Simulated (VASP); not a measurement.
# TiW2 (P6/mmm) in VASP: single point with PBE

Aim: the single point of TiW2 with PBE.

Program: VASP 6.6.1. These are calculated values, not measurements. Logs are shortened: lines on timing, memory, paths and dates and some standing lists are left out, and cuts for length are marked.

## Step 1: The cell of the first run

The structure is hexagonal, space group P6/mmm (No. 191). The conventional cell has a = 2.935 Å, b = 2.935 Å, c = 13.119 Å, α = 90.00°, β = 90.00°, γ = 120.00°. Ti (site symmetry -6m2) has 3 Ti at 1.69 Å within 2.3 Å. W (site symmetry 3m) has 3 W at 1.69 Å within 2.3 Å.

## Step 2: Single point, PBE

Input file INCAR:

```
SYSTEM = TiW2
PREC     = Accurate       ! precision mode
ENCUT    = 550            ! plane-wave cutoff, eV
EDIFF    = 1E-6           ! SCF threshold, eV
ISMEAR   = 0              ! smearing method
SIGMA    = 0.1            ! smearing width, eV
LREAL    = .False.        ! projectors in reciprocal space
LASPH    = .True.         ! aspherical terms in the spheres
NELM     = 300            ! most SCF steps
ALGO     = All            ! electronic algorithm
ISIF     = 2              ! what is computed and relaxed
LWAVE    = .False.        ! write WAVECAR
LCHARG   = .False.        ! write CHGCAR
GGA      = PE             ! functional
NBANDS   = 49             ! bands
GGA_COMPAT= .False.      
ISEARCH  = 1            
KPAR     = 4
```

Input file KPOINTS:

```
Automatic mesh
0
Gamma
  6 6 2
  0 0 0
```

Input file POSCAR:

```
TiW2
1.0
    2.9346510400      0.0000000000      0.0000000000
   -1.4673255200      2.5414823500      0.0000000000
    0.0000000000      0.0000000000     13.1187093200
Ti W
2 4
Direct
    0.3333333300      0.6666666700      0.0000000000
    0.6666666700      0.3333333300      0.0000000000
    0.3333333300      0.6666666700      0.6666666700
    0.3333333300      0.6666666700      0.3333333300
    0.6666666700      0.3333333300      0.6666666700
    0.6666666700      0.3333333300      0.3333333300
```

Potentials or basis: VASP PAW PBE potentials, release 64 (Ti_sv, W_sv).

Run with:

```bash
cat potpaw_PBE.64/Ti_sv/POTCAR potpaw_PBE.64/W_sv/POTCAR > POTCAR
mpirun -np 4 vasp_std > vasp.out
```

OUTCAR:

```text
SYSTEM = TiW2
   PREC = Accurate
   ENCUT = 550
   EDIFF = 1E-6
   ISMEAR = 0
   LREAL = .False.
   LASPH = .True.
   NELM = 300
   ISIF = 2
   GGA = PE

 ion  position               nearest neighbor table
   1  0.333  0.667  0.000-   2 1.69   2 1.69   2 1.69
   2  0.667  0.333  0.000-   1 1.69   1 1.69   1 1.69
   3  0.333  0.667  0.667-   5 1.69   5 1.69   5 1.69   5 3.39   5 3.39   5 3.39
   4  0.333  0.667  0.333-   6 1.69   6 1.69   6 1.69   6 3.39   6 3.39   6 3.39
   5  0.667  0.333  0.667-   3 1.69   3 1.69   3 1.69   3 3.39   3 3.39   3 3.39
   6  0.667  0.333  0.333-   4 1.69   4 1.69   4 1.69   4 3.39   4 3.39   4 3.39

 -----------------------------------------------------------------------------
|                                                                             |
|           W    W    AA    RRRRR   N    N  II  N    N   GGGG   !!!           |
|           W    W   A  A   R    R  NN   N  II  NN   N  G    G  !!!           |
|           W    W  A    A  R    R  N N  N  II  N N  N  G       !!!           |
|           W WW W  AAAAAA  RRRRR   N  N N  II  N  N N  G  GGG   !            |
|           WW  WW  A    A  R   R   N   NN  II  N   NN  G    G                |
|           W    W  A    A  R    R  N    N  II  N    N   GGGG   !!!           |
|                                                                             |
|     The distance between some ions is very small. Please check the          |
|     nearest-neighbor list in the OUTCAR file.                               |
|     I HOPE YOU KNOW WHAT YOU ARE DOING!                                     |
|                                                                             |
 -----------------------------------------------------------------------------

  LATTYP: Found a hexagonal cell.
 ALAT       =     2.9346510400
 C/A-ratio  =     4.4702791375

  Lattice vectors:

 A1 = (   2.9346510400,   0.0000000000,   0.0000000000)
 A2 = (  -1.4673255200,   2.5414823500,   0.0000000000)
 A3 = (   0.0000000000,   0.0000000000,  13.1187093200)

Analysis of symmetry for initial positions (statically):
=====================================================================
 Subroutine PRICEL returns:
 Original cell was already a primitive cell.

 Routine SETGRP: Setting up the symmetry group for a
 hexagonal supercell.

 Subroutine GETGRP returns: Found 24 space group operations
 (whereof 24 operations were pure point group operations)
 out of a pool of 24 trial point group operations.

The static configuration has the point symmetry D_6h.

Analysis of symmetry for dynamics (positions and initial velocities):
=====================================================================
 Subroutine PRICEL returns:
 Original cell was already a primitive cell.

 Routine SETGRP: Setting up the symmetry group for a
 hexagonal supercell.

 Subroutine GETGRP returns: Found 24 space group operations
 (whereof 24 operations were pure point group operations)
 out of a pool of 24 trial point group operations.

The dynamic configuration has the point symmetry D_6h.

 Subroutine INISYM returns: Found 24 space group operations
 (whereof 24 operations are pure point group operations),
 and found     1 'primitive' translations

----------------------------------------------------------------------------------------

                                     Primitive cell

  volume of cell :      97.8441

  direct lattice vectors                    reciprocal lattice vectors
     2.934651040  0.000000000  0.000000000     0.340756017  0.196735578  0.000000000
    -1.467325520  2.541482350  0.000000000     0.000000000  0.393471157  0.000000000
     0.000000000  0.000000000 13.118709320     0.000000000  0.000000000  0.076227011

  length of vectors
     2.934651040  2.934651038 13.118709320     0.393471156  0.393471157  0.076227011

  position of ions in fractional coordinates (direct lattice)
     0.333333330  0.666666670  0.000000000
     0.666666670  0.333333330  0.000000000
     0.333333330  0.666666670  0.666666670
     0.333333330  0.666666670  0.333333330
     0.666666670  0.333333330  0.666666670
     0.666666670  0.333333330  0.333333330

  ion indices of the primitive-cell ions
   primitive index   ion index
                 1           1
                 2           2
                 3           3
                 4           4
                 5           5
                 6           6

----------------------------------------------------------------------------------------

 KPOINTS: Automatic mesh

Automatic generation of k-mesh.
 Grid dimensions read from file:
 generate k-points for:    6    6    2

 Generating k-lattice:

  Cartesian coordinates                     Fractional coordinates (reciprocal lattice)
     0.056792670  0.032789263  0.000000000     0.166666667  0.000000000  0.000000000
     0.000000000  0.065578526  0.000000000     0.000000000  0.166666667  0.000000000
     0.000000000  0.000000000  0.038113506     0.000000000  0.000000000  0.500000000

  Length of vectors
     0.065578526  0.065578526  0.038113506

  Shift w.r.t. Gamma in fractional coordinates (k-lattice)
     0.000000000  0.000000000  0.000000000

 Subroutine IBZKPT returns following result:
 ===========================================

 Found     14 irreducible k-points:

 Following reciprocal coordinates:
            Coordinates               Weight
  0.000000  0.000000  0.000000      1.000000
  0.166667  0.000000  0.000000      6.000000
  0.333333  0.000000  0.000000      6.000000
  0.500000 -0.000000  0.000000      3.000000
  0.166667  0.166667  0.000000      6.000000
  0.333333  0.166667  0.000000     12.000000
  0.333333  0.333333  0.000000      2.000000
  0.000000  0.000000  0.500000      1.000000
  0.166667  0.000000  0.500000      6.000000
  0.333333  0.000000  0.500000      6.000000
  0.500000 -0.000000  0.500000      3.000000
  0.166667  0.166667  0.500000      6.000000
  0.333333  0.166667  0.500000     12.000000
  0.333333  0.333333  0.500000      2.000000
   k-points           NKPTS =     14   k-points in BZ     NKDIM =     14   number of bands    NBANDS=     49
   number of dos      NEDOS =    301   number of ions     NIONS =      6
   total plane-waves  NPLWV =  57600
   dimension x,y,z NGX =    24 NGY =   24 NGZ =  100
   dimension x,y,z NGXF=    48 NGYF=   48 NGZF=  200
   ions per type =               2   4
   NGX,Y,Z   is equivalent  to a cutoff of  13.60, 13.60, 12.67 a.u.
   NGXF,Y,Z  is equivalent  to a cutoff of  27.19, 27.19, 25.34 a.u.
 SYSTEM =  TiW2
   PREC   = accura    normal or accurate (medium, high low for compatibility)
   ISTART =      0    job   : 0-new  1-cont  2-samecut
   ICHARG =      2    charge: 1-file 2-atom 10-const
   ISPIN  =      1    spin polarized calculation?
   LNONCOLLINEAR =      F non collinear calculations
   LSORBIT =      F    spin-orbit coupling
   LASPH  =      T    aspherical Exc in radial PAW
   ENCUT  =  550.0 eV  40.42 Ry    6.36 a.u.   5.61  5.61 25.09*2*pi/ulx,y,z
   NELM   =    300;   NELMIN=  2; NELMDL= -5     # of ELM steps
   EDIFF  = 0.1E-05   stopping-criterion for ELM
   LREAL  =      F    real-space projection
[... 7 lines left out ...]
   TEBEG  =    0.0;   TEEND  =   0.0 temperature during run
   PSTRESS=    0.0 pullay stress
   NELECT =      80.0000    total number of electrons
   NUPDOWN=      -1.0000    fix difference up-down
   EMIN   =  10.00;   EMAX   =-10.00  energy-range for DOS
   EFERMI =   0.00;   METHOD = LEGACY
   ISMEAR =     0;   SIGMA  =   0.10  broadening in eV -4-tet -1-fermi 0-gaus
   EFERMI_NEDOS =   21; number of points for ismear=-14 and -15
   IALGO  =     58    algorithm
   IMIX   =      4    mixing-type and parameters
     AMIX     =   0.40;   BMIX     =  1.00
     AMIX_MAG =   1.60;   BMIX_MAG =  1.00
  volume/ion in A,a.u.               =      16.31       110.05
  Fermi-wavevector in a.u.,A,eV,Ry     =   1.530829  2.892847 31.884390  2.343437
  Thomas-Fermi vector in A             =   2.638258
   LORBIT       =      0    0 simple, 1 ext, 2 COOP (PROOUT), +10 PAW based schemes
   GGA     = PE    functional components
   LHFCALC =     F    Hartree Fock is set to
   AEXX    =    0.0000 exact exchange contribution
   IVDW    =     0    specifies the selected vdW correction
   LEPSILON=     F    determine dielectric tensor
   LRPA    =     F    only Hartree local field effects (RPA)
 non-spin polarized calculation
 Gauss-broadening in eV      SIGMA  =   0.10
  energy-cutoff  :      550.00
  volume of cell :       97.84
 maximum number of plane-waves:      2907
 NGX is ok and might be reduce to    24

 number of electron      80.0000005 magnetization

 Free energy of the ion-electron system (eV)
  ---------------------------------------------------
  ext. energy  EPLUGINS =         0.00000000
  ---------------------------------------------------
  free energy    TOTEN  =        38.95845952 eV

  energy without entropy =       38.98629882  energy(sigma->0) =       38.97237917

 E-fermi :   9.3653     XC(G=0): -11.5328

 val. band max:        9.3335433130   @ k =   0.3333   0.3333   0.5000
 cond. band min:       9.3725704025   @ k =   0.3333   0.3333   0.0000
 fundamental gap:      0.0390270894
 Fermi energy:         9.3653334530

 k-point     1 :       0.0000    0.0000    0.0000
  band No.  band energies     occupation
      1     -70.9593      2.00000
      2     -70.9592      2.00000
      3     -61.8210      2.00000
      4     -61.8210      2.00000
      5     -49.7868      2.00000
      6     -42.2568      2.00000
[... 41 lines left out ...]
     48      15.2239      0.00000
     49      15.4918      0.00000

 k-point     2 :       0.1667    0.0000    0.0000
  band No.  band energies     occupation
      1     -70.5784      2.00000
      2     -70.5783      2.00000
      3     -62.6726      2.00000
      4     -62.6726      2.00000
      5     -49.4820      2.00000
      6     -42.9703      2.00000
[... 616 lines left out ...]
 k-point    14 :       0.3333    0.3333    0.5000
  band No.  band energies     occupation
      1     -67.3226      2.00000
      2     -67.3226      2.00000
      3     -67.3226      2.00000
      4     -67.3225      2.00000
      5     -46.8242      2.00000
      6     -46.8242      2.00000
[... 41 lines left out ...]
     48      13.5438      0.00000
     49      14.2459      0.00000

------------------------ aborting loop because EDIFF is reached ----------------------------------------

  FORCE on cell =-STRESS in cart. coord.  units (eV):
  Direction    XX          YY          ZZ          XY          YZ          ZX
  --------------------------------------------------------------------------------------
  -------------------------------------------------------------------------------------
  Total      349.8101539    349.8101534     -3.9941163      0.0000000     -0.0000000     -0.0000000
  in kB     5728.0700459   5728.0700374    -65.4028420      0.0000000     -0.0000000     -0.0000000
  external PRESSURE =    3796.9124138 kB  Pullay stress =       0.0000000 kB

 VOLUME and BASIS-vectors are now :
 -----------------------------------------------------------------------------
  energy-cutoff  :      550.00
  volume of cell :       97.84
      direct lattice vectors                 reciprocal lattice vectors
     2.934651040  0.000000000  0.000000000     0.340756017  0.196735578  0.000000000
    -1.467325520  2.541482350  0.000000000     0.000000000  0.393471157  0.000000000
     0.000000000  0.000000000 13.118709320     0.000000000  0.000000000  0.076227011

 POSITION                                       TOTAL-FORCE (eV/Angst)
 -----------------------------------------------------------------------------------
     -0.00000      1.69432      0.00000        -0.000000     -0.000000      0.000000
      1.46733      0.84716      0.00000         0.000000      0.000000      0.000000
     -0.00000      1.69432      8.74581        -0.000000     -0.000000      0.081491
     -0.00000      1.69432      4.37290        -0.000000      0.000000     -0.081491
      1.46733      0.84716      8.74581         0.000000     -0.000000      0.081491
      1.46733      0.84716      4.37290         0.000000     -0.000000     -0.081491
 -----------------------------------------------------------------------------------
    total drift:                                0.000000      0.000000      0.000000

  FREE ENERGIE OF THE ION-ELECTRON SYSTEM (eV)
  ---------------------------------------------------
  free  energy   TOTEN  =        38.9584595224 eV

  energy  without entropy=       38.9862980652  energy(sigma->0) =       38.97237879
```

Run time: 2.3 min. Hardware: 4 MPI ranks of AMD EPYC 7R13 (Zen 3), shared host; peak memory 0.29 GiB.

What came out:

```
Free energy            : 38.9585 eV
Pressure               : 379.7 GPa
Largest force          : 0.081 eV/Å
Band gap on the k mesh : zero (bands 40 and 41 overlap by 1.28 eV)
```

Forces in eV/Å, atoms in the order of the input:
```
Ti   0.000  0.000  0.000
Ti   0.000  0.000  0.000
W    0.000  0.000  0.081
W    0.000  0.000 -0.081
W    0.000  0.000  0.081
W    0.000  0.000 -0.081
```

Levels at points of the mesh, in eV from the Fermi level:
```tsv
k point	band 38	band 39	band 40	band 41	band 42	band 43
(0.00, 0.00, 0.00)	-0.71	0.48	0.48	0.49	0.49	2.94
(0.50, 0.00, 0.00)	-1.89	-0.41	0.28	0.48	2.08	2.54
(0.00, 0.00, 0.50)	0.48	0.48	0.49	0.49	1.13	1.63
(0.50, 0.00, 0.50)	-1.89	-0.32	0.36	0.38	1.73	2.92
```

Caveat: the k points lie up to 0.41 Å⁻¹ apart, too coarse for converged energies and pressures of a metal; atoms lie so close that the PAW spheres overlap strongly, which falsifies energies and pressures; spin-orbit coupling is left out, which moves the levels of the heavy elements.

The gap in the log of VASP goes by the Fermi energy; the results here count the filled bands.